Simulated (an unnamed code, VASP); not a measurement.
## Two plane-wave programs on Ru

The input INCAR:

```
SYSTEM = Ru
ALGO = Normal
EDIFF = 1E-6
ENCUT = 500
GGA = PE
GGA_COMPAT = .False.
ISIF = 2
ISMEAR = 1
LASPH = .True.
LCHARG = .True.
LELF = .True.
LREAL = .False.
LVHAR = .True.
LWAVE = .False.
NBANDS = 126
NELM = 120
PREC = Accurate
SIGMA = 0.1
```

Contents of KPOINTS:

```
k-points
0
Gamma
  7 7 4
  0 0 0
```

The input POSCAR:

```
Ru
1.0
    5.4453429807      0.0000000581      0.0000000000
   -2.7226715406      4.7158053245      0.0000000000
    0.0000000000      0.0000000000      8.5740128134
Ru
16
Direct
    0.1666666666      0.3333333334      0.1250000000
    0.3333333334      0.1666666666      0.3750000000
    0.1666666666      0.3333333334      0.6250000000
    0.3333333334      0.1666666666      0.8750000000
    0.1666666666      0.8333333333      0.1250000000
    0.3333333334      0.6666666666      0.3750000000
    0.1666666666      0.8333333333      0.6250000000
    0.3333333334      0.6666666666      0.8750000000
    0.6666666666      0.3333333334      0.1250000000
    0.8333333333      0.1666666666      0.3750000000
    0.6666666666      0.3333333334      0.6250000000
    0.8333333333      0.1666666666      0.8750000000
    0.6666666666      0.8333333333      0.1250000000
    0.8333333333      0.6666666666      0.3750000000
    0.6666666666      0.8333333333      0.6250000000
    0.8333333333      0.6666666666      0.8750000000
```

Input for the unnamed code:

```yaml
crystal:
  lattice:
    - [5.4453429807, 5.81e-08, 0.0]
    - [-2.7226715406, 4.7158053245, 0.0]
    - [0.0, 0.0, 8.5740128134]
  atoms:
    - { symbol: Ru, position: [0.1666666666, 0.3333333334, 0.125] }
    - { symbol: Ru, position: [0.3333333334, 0.1666666666, 0.375] }
    - { symbol: Ru, position: [0.1666666666, 0.3333333334, 0.625] }
    - { symbol: Ru, position: [0.3333333334, 0.1666666666, 0.875] }
    - { symbol: Ru, position: [0.1666666666, 0.8333333333, 0.125] }
    - { symbol: Ru, position: [0.3333333334, 0.6666666666, 0.375] }
    - { symbol: Ru, position: [0.1666666666, 0.8333333333, 0.625] }
    - { symbol: Ru, position: [0.3333333334, 0.6666666666, 0.875] }
    - { symbol: Ru, position: [0.6666666666, 0.3333333334, 0.125] }
    - { symbol: Ru, position: [0.8333333333, 0.1666666666, 0.375] }
    - { symbol: Ru, position: [0.6666666666, 0.3333333334, 0.625] }
    - { symbol: Ru, position: [0.8333333333, 0.1666666666, 0.875] }
    - { symbol: Ru, position: [0.6666666666, 0.8333333333, 0.125] }
    - { symbol: Ru, position: [0.8333333333, 0.6666666666, 0.375] }
    - { symbol: Ru, position: [0.6666666666, 0.8333333333, 0.625] }
    - { symbol: Ru, position: [0.8333333333, 0.6666666666, 0.875] }
basis:
  ecutwfc: 420
  xc_grid: 2
hamiltonian:
  xc: pbe
  pseudopotentials: { kind: paw, paw: { folder: soft_1 } }
kpoints:
  mp_grid: { grid: [7, 7, 4] }
scf:
  occupations: { method: methfessel_paxton, width: 0.1 }
  max_iter: 120
output:
  forces: true
  stress: true
```

Alike in both runs: task single point; functional PBE; k mesh 7 × 7 × 4; occupations methfessel-paxton of order 1, width 0.1 eV; no spin polarisation.

|  | VASP | unnamed code |
| --- | --- | --- |
| version | VASP 6.6.1 | unnamed code |
| potentials or method | VASP PAW PBE potentials, release 64 (Ru_pv) | plane-wave PAW DFT |
| plane-wave cutoff (eV) | 500 | 420 |
| valence electrons in the cell | 224 | 256 |

The unnamed code gave:

```
pressure (GPa)                                                : 0.2
traceless stress, the component that is largest in VASP (GPa) : 0.25
```

What did VASP give for the same quantities?

Pressure (GPa): 0.1; traceless stress, the component that is largest in VASP (GPa): 0.26.

VASP's potentials hold 224 valence electrons a cell and the unnamed code's 256, so a difference there can come from the potentials and not from the codes.

How long it took:

|  | unnamed code | VASP |
| --- | --- | --- |
| wall time | 4.4 s | not given |
| run on | 8 threads | 1 core |
| processor | AMD EPYC 7R43 (Zen 3) | Intel Xeon 8259CL |
| launch command | `dft run input.yaml --threads 8 --pin off --max-ram 18841MiB --backend cpu --events-out ev --progress --plain --runs-dir out` | `mpirun -np 1 vasp_std > vasp.out` |

Each time is that of a single run on a shared host, so it is rough. A run may also have computed things that aren't shown. The unnamed code was a development build. These times show the scale of the cost.
